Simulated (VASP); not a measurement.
# Ba2C (Fm-3m) in VASP: notebook, part 2 of 2

VASP 6.6.1. The steps go on from the part before.

**3. Single point, LDA**

This run uses another cell than the first one, of 26.11 Å³/atom.

INCAR

```
SYSTEM = Ba2C
PREC     = Accurate       ! precision mode
ENCUT    = 520            ! plane-wave cutoff, eV
EDIFF    = 1E-6           ! SCF threshold, eV
ISMEAR   = -1             ! smearing method
SIGMA    = 0.02           ! smearing width, eV
LREAL    = .FALSE.        ! projectors in reciprocal space
LASPH    = .TRUE.         ! aspherical terms in the spheres
NELM     = 80             ! most SCF steps
ALGO     = Normal         ! electronic algorithm
ISIF     = 2              ! what is computed and relaxed
LWAVE    = .FALSE.        ! write WAVECAR
LCHARG   = .TRUE.         ! write CHGCAR
LELF     = .TRUE.         ! ELF
LVHAR    = .TRUE.       
NBANDS   = 19             ! bands
```

KPOINTS

```
regular mesh
0
G
  6 6 6
  0 0 0
```

POSCAR

```
Ba2C
1.0
    0.0000000000      3.3958870342      3.3958870342
    3.3958870342      0.0000000000      3.3958870342
    3.3958870342      3.3958870342      0.0000000000
C Ba
1 2
Direct
    0.0000000000      0.0000000000      0.0000000000
    0.2500000000      0.2500000000      0.2500000000
    0.7500000000      0.7500000000      0.7500000000
```

Potentials or basis: VASP PAW LDA potentials, release 64 (C, Ba_sv).

Launch:

```sh
$ cat potpaw_LDA.64/C/POTCAR potpaw_LDA.64/Ba_sv/POTCAR > POTCAR
$ mpirun -np 1 vasp_std > vasp.out
```

OUTCAR:

```text
SYSTEM = Ba2C
   PREC = Accurate
   ENCUT = 520
   EDIFF = 1E-6
   ISMEAR = -1
   LREAL = .FALSE.
   LASPH = .TRUE.
   NELM = 80
   ISIF = 2

 ion  position               nearest neighbor table
   1  0.000  0.000  0.000-   2 2.94   3 2.94   3 2.94   3 2.94   3 2.94   2 2.94   2 2.94   2 2.94

   2  0.250  0.250  0.250-   1 2.94   1 2.94   1 2.94   1 2.94   3 3.40   3 3.40   3 3.40   3 3.40
                             3 3.40   3 3.40
   3  0.750  0.750  0.750-   1 2.94   1 2.94   1 2.94   1 2.94   2 3.40   2 3.40   2 3.40   2 3.40
                             2 3.40   2 3.40

  LATTYP: Found a face centered cubic cell.
 ALAT       =     6.7917740684

  Lattice vectors:

 A1 = (   0.0000000000,   3.3958870342,   3.3958870342)
 A2 = (   3.3958870342,   0.0000000000,   3.3958870342)
 A3 = (   3.3958870342,   3.3958870342,   0.0000000000)

Analysis of symmetry for initial positions (statically):
=====================================================================
 Subroutine PRICEL returns:
 Original cell was already a primitive cell.

 Routine SETGRP: Setting up the symmetry group for a
 face centered cubic supercell.

 Subroutine GETGRP returns: Found 48 space group operations
 (whereof 48 operations were pure point group operations)
 out of a pool of 48 trial point group operations.

The static configuration has the point symmetry O_h .

Analysis of symmetry for dynamics (positions and initial velocities):
=====================================================================
 Subroutine PRICEL returns:
 Original cell was already a primitive cell.

 Routine SETGRP: Setting up the symmetry group for a
 face centered cubic supercell.

 Subroutine GETGRP returns: Found 48 space group operations
 (whereof 48 operations were pure point group operations)
 out of a pool of 48 trial point group operations.

The dynamic configuration has the point symmetry O_h .

 Subroutine INISYM returns: Found 48 space group operations
 (whereof 48 operations are pure point group operations),
 and found     1 'primitive' translations

----------------------------------------------------------------------------------------

                                     Primitive cell

  volume of cell :      78.3231

  direct lattice vectors                    reciprocal lattice vectors
     0.000000000  3.395887034  3.395887034    -0.147236935  0.147236935  0.147236935
     3.395887034  0.000000000  3.395887034     0.147236935 -0.147236935  0.147236935
     3.395887034  3.395887034  0.000000000     0.147236935  0.147236935 -0.147236935

  length of vectors
     4.802509500  4.802509500  4.802509500     0.255021853  0.255021853  0.255021853

  position of ions in fractional coordinates (direct lattice)
     0.000000000  0.000000000  0.000000000
     0.250000000  0.250000000  0.250000000
     0.750000000  0.750000000  0.750000000

  ion indices of the primitive-cell ions
   primitive index   ion index
                 1           1
                 2           2
                 3           3

----------------------------------------------------------------------------------------

 KPOINTS: regular mesh

Automatic generation of k-mesh.
 Grid dimensions read from file:
 generate k-points for:    6    6    6

 Generating k-lattice:

  Cartesian coordinates                     Fractional coordinates (reciprocal lattice)
    -0.024539489  0.024539489  0.024539489     0.166666667  0.000000000  0.000000000
     0.024539489 -0.024539489  0.024539489     0.000000000  0.166666667  0.000000000
     0.024539489  0.024539489 -0.024539489     0.000000000  0.000000000  0.166666667

  Length of vectors
     0.042503642  0.042503642  0.042503642

  Shift w.r.t. Gamma in fractional coordinates (k-lattice)
     0.000000000  0.000000000  0.000000000

 Subroutine IBZKPT returns following result:
 ===========================================

 Found     16 irreducible k-points:

 Following reciprocal coordinates:
            Coordinates               Weight
  0.000000  0.000000  0.000000      1.000000
  0.166667  0.000000  0.000000      8.000000
  0.333333  0.000000  0.000000      8.000000
  0.500000  0.000000  0.000000      4.000000
  0.166667  0.166667  0.000000      6.000000
  0.333333  0.166667  0.000000     24.000000
[... 8 lines left out ...]
 -0.333333  0.333333  0.166667     24.000000
 -0.333333  0.500000  0.166667     12.000000
   k-points           NKPTS =     16   k-points in BZ     NKDIM =     16   number of bands    NBANDS=     19
   number of dos      NEDOS =    301   number of ions     NIONS =      3
   total plane-waves  NPLWV =  46656
   dimension x,y,z NGX =    36 NGY =   36 NGZ =   36
   dimension x,y,z NGXF=    72 NGYF=   72 NGZF=   72
   ions per type =               1   2
   NGX,Y,Z   is equivalent  to a cutoff of  12.46, 12.46, 12.46 a.u.
   NGXF,Y,Z  is equivalent  to a cutoff of  24.92, 24.92, 24.92 a.u.
 SYSTEM =  Ba2C
   PREC   = accura    normal or accurate (medium, high low for compatibility)
   ISTART =      0    job   : 0-new  1-cont  2-samecut
   ICHARG =      2    charge: 1-file 2-atom 10-const
   ISPIN  =      1    spin polarized calculation?
   LNONCOLLINEAR =      F non collinear calculations
   LSORBIT =      F    spin-orbit coupling
   LASPH  =      T    aspherical Exc in radial PAW
   ENCUT  =  520.0 eV  38.22 Ry    6.18 a.u.   8.93  8.93  8.93*2*pi/ulx,y,z
   NELM   =     80;   NELMIN=  2; NELMDL= -5     # of ELM steps
   EDIFF  = 0.1E-05   stopping-criterion for ELM
   LREAL  =      F    real-space projection
   EDIFFG = 0.1E-04   stopping-criterion for IOM
   NSW    =      0    number of steps for IOM
   IBRION =     -1    ionic relax: 0-MD 1-quasi-New 2-CG
   NFREE  =      0    steps in history (QN), initial steepest desc. (CG)
   ISIF   =      2    stress and relaxation
   ISYM   =      2    0-nonsym 1-usesym 2-fastsym
   POTIM  = 0.5000    time-step for ionic-motion
   TEBEG  =    0.0;   TEEND  =   0.0 temperature during run
   PSTRESS=    0.0 pullay stress
   NELECT =      24.0000    total number of electrons
   NUPDOWN=      -1.0000    fix difference up-down
   EMIN   =  10.00;   EMAX   =-10.00  energy-range for DOS
   EFERMI =   0.00;   METHOD = LEGACY
   ISMEAR =    -1;   SIGMA  =   0.02  broadening in eV -4-tet -1-fermi 0-gaus
   EFERMI_NEDOS =   21; number of points for ismear=-14 and -15
   IALGO  =     38    algorithm
   IMIX   =      4    mixing-type and parameters
     AMIX     =   0.40;   BMIX     =  1.00
     AMIX_MAG =   1.60;   BMIX_MAG =  1.00
  volume/ion in A,a.u.               =      26.11       176.18
  Fermi-wavevector in a.u.,A,eV,Ry     =   1.103694  2.085679 16.573807  1.218140
  Thomas-Fermi vector in A             =   2.240156
   LORBIT       =      0    0 simple, 1 ext, 2 COOP (PROOUT), +10 PAW based schemes
   GGA     = CA    functional components
   LHFCALC =     F    Hartree Fock is set to
   AEXX    =    0.0000 exact exchange contribution
   IVDW    =     0    specifies the selected vdW correction
   LEPSILON=     F    determine dielectric tensor
   LRPA    =     F    only Hartree local field effects (RPA)
 non-spin polarized calculation
  energy-cutoff  :      520.00
  volume of cell :       78.32
 maximum number of plane-waves:      2126
   NGX = 17   NGY = 17   NGZ = 17

 number of electron      23.9999999 magnetization

 Free energy of the ion-electron system (eV)
  ---------------------------------------------------
  ext. energy  EPLUGINS =         0.00000000
  ---------------------------------------------------
  free energy    TOTEN  =       -12.66325978 eV

  energy without entropy =      -12.66187178  energy(sigma->0) =      -12.66256578

 E-fermi :   3.5887     XC(G=0):  -9.9210

 val. band max:        3.4302171363   @ k =   0.5000   0.3333   0.0000
 cond. band min:       3.6142074033   @ k =  -0.3333   0.3333   0.0000
 fundamental gap:      0.1839902670
 Fermi energy:         3.5886606277

 k-point     1 :       0.0000    0.0000    0.0000
  band No.  band energies     occupation
      1     -24.6094      2.00000
      2     -23.7109      2.00000
      3     -10.1996      2.00000
      4     -10.1996      2.00000
      5     -10.1996      2.00000
      6      -8.6620      2.00000
[... 11 lines left out ...]
     18       8.4442      0.00000
     19      11.6243      0.00000
[... 313 lines left out ...]
      3     -11.0785      2.00000
      4     -10.7501      2.00000
      5     -10.1342      2.00000
      6      -9.0343      2.00000
[... 11 lines left out ...]
     18       8.1645      0.00000
     19       9.0365      0.00000

------------------------ aborting loop because EDIFF is reached ----------------------------------------

  FORCE on cell =-STRESS in cart. coord.  units (eV):
  Direction    XX          YY          ZZ          XY          YZ          ZX
  --------------------------------------------------------------------------------------
  -------------------------------------------------------------------------------------
  Total        0.9796254      0.9796254      0.9796254      0.0000000      0.0000000      0.0000000
  in kB       20.0392245     20.0392245     20.0392245      0.0000000      0.0000000      0.0000000
  external PRESSURE =      20.0392245 kB  Pullay stress =       0.0000000 kB

 VOLUME and BASIS-vectors are now :
 -----------------------------------------------------------------------------
  energy-cutoff  :      520.00
  volume of cell :       78.32
      direct lattice vectors                 reciprocal lattice vectors
     0.000000000  3.395887034  3.395887034    -0.147236935  0.147236935  0.147236935
     3.395887034  0.000000000  3.395887034     0.147236935 -0.147236935  0.147236935
     3.395887034  3.395887034  0.000000000     0.147236935  0.147236935 -0.147236935

 POSITION                                       TOTAL-FORCE (eV/Angst)
 -----------------------------------------------------------------------------------
      0.00000      0.00000      0.00000         0.000000      0.000000      0.000000
      1.69794      1.69794      1.69794         0.000000      0.000000      0.000000
      5.09383      5.09383      5.09383        -0.000000     -0.000000     -0.000000
 -----------------------------------------------------------------------------------
    total drift:                                0.000000      0.000000      0.000000

  FREE ENERGIE OF THE ION-ELECTRON SYSTEM (eV)
  ---------------------------------------------------
  free  energy   TOTEN  =       -12.6632597825 eV

  energy  without entropy=      -12.6618717838  energy(sigma->0) =      -12.66256578
```

Wall time 20 s (1 thread of Intel Xeon 8481C, shared host); peak memory 0.18 GiB.

Results:

- Free energy: -12.6633 eV
- Pressure: 2.0 GPa
- Band gap on the k mesh: zero (bands 12 and 13 overlap by 0.08 eV)

Caveat: the structure was generated, so it needn't be the stable form of Ba2C; spin-orbit coupling is left out, which moves the levels of the heavy elements.

**4. Single point, PBE**

INCAR

```
PREC     = Accurate       # precision mode
ENCUT    = 520            # plane-wave cutoff, eV
EDIFF    = 1E-7           # SCF threshold, eV
ISMEAR   = -1             # smearing method
SIGMA    = 0.02           # smearing width, eV
LREAL    = False          # projectors in reciprocal space
LASPH    = True           # aspherical terms in the spheres
NELM     = 100            # most SCF steps
ALGO     = Normal         # electronic algorithm
ISIF     = 2              # what is computed and relaxed
LWAVE    = False          # write WAVECAR
LCHARG   = False          # write CHGCAR
GGA      = PE             # functional
NBANDS   = 19             # bands
```

KPOINTS

```
Automatic mesh
0
Gamma
  6 6 6
```

POSCAR

```
Ba2C
1.0
    0.0000000000      3.5066490138      3.5066490138
    3.5066490138      0.0000000000      3.5066490138
    3.5066490138      3.5066490138      0.0000000000
C Ba
1 2
Direct
    0.0000000000      0.0000000000      0.0000000000
    0.2500000000      0.2500000000      0.2500000000
    0.7500000000      0.7500000000      0.7500000000
```

Potentials or basis: VASP PAW PBE potentials, release 64 (C, Ba_sv).

Launch:

```sh
$ cat potpaw_PBE.64/C/POTCAR potpaw_PBE.64/Ba_sv/POTCAR > POTCAR
$ mpirun -np 1 vasp_std > vasp.out
```

Wall time 20 s (1 thread of Intel Xeon 8481C, shared host); peak memory 0.24 GiB.

The run converged. Its results:

```
Free energy            : -10.7882 eV
Pressure               : 1.6 GPa
Band gap on the k mesh : zero (bands 12 and 13 overlap by 0.10 eV)
```

Levels at points of the mesh, in eV from the Fermi level:
```csv
k point,band 8,band 9,band 10,band 11,band 12,band 13,band 14,band 15,band 16,band 17
"(0.00, 0.00, 0.00)",-12.56,-8.07,-1.88,-1.88,-1.88,0.17,0.29,0.29,4.55,4.55
"(0.50, 0.00, 0.00)",-13.26,-7.50,-0.69,-0.69,-0.67,1.31,2.32,2.32,3.98,3.98
"(0.50, 0.50, 0.00)",-12.17,-7.60,-1.59,-0.16,0.12,0.12,1.21,1.77,4.37,4.42
```

Caveat: the structure was generated, so it needn't be the stable form of Ba2C; spin-orbit coupling is left out, which moves the levels of the heavy elements.

**5. Summary**

```tsv
level	potentials or basis	spin	cell	gap on the mesh (eV)	pressure (GPa)
PBE	VASP PAW PBE potentials, release 64 (C, Ba_sv)	non-collinear, zero start, SOC	a = 4.959 Å, angles 60.0°, 3 atoms	-	1.5
LDA	VASP PAW LDA potentials, release 64 (C, Ba_sv)	off	a = 4.803 Å, angles 60.0°, 3 atoms	none	2.0
PBE	VASP PAW PBE potentials, release 64 (C, Ba_sv)	off	a = 4.959 Å, angles 60.0°, 3 atoms	none	1.6
```

Alike in all rows: task single point; k mesh 6 × 6 × 6; cutoff (eV) 520; smearing fermi-dirac 0.02 eV.

Caveats: the structure was generated, so it needn't be the stable form of Ba2C; spin-orbit coupling is left out, which moves the levels of the heavy elements (at least some runs).

Absolute energies hang on the potentials; compare differences alone.

The gap in the log of VASP goes by the Fermi energy; the results here count the filled bands.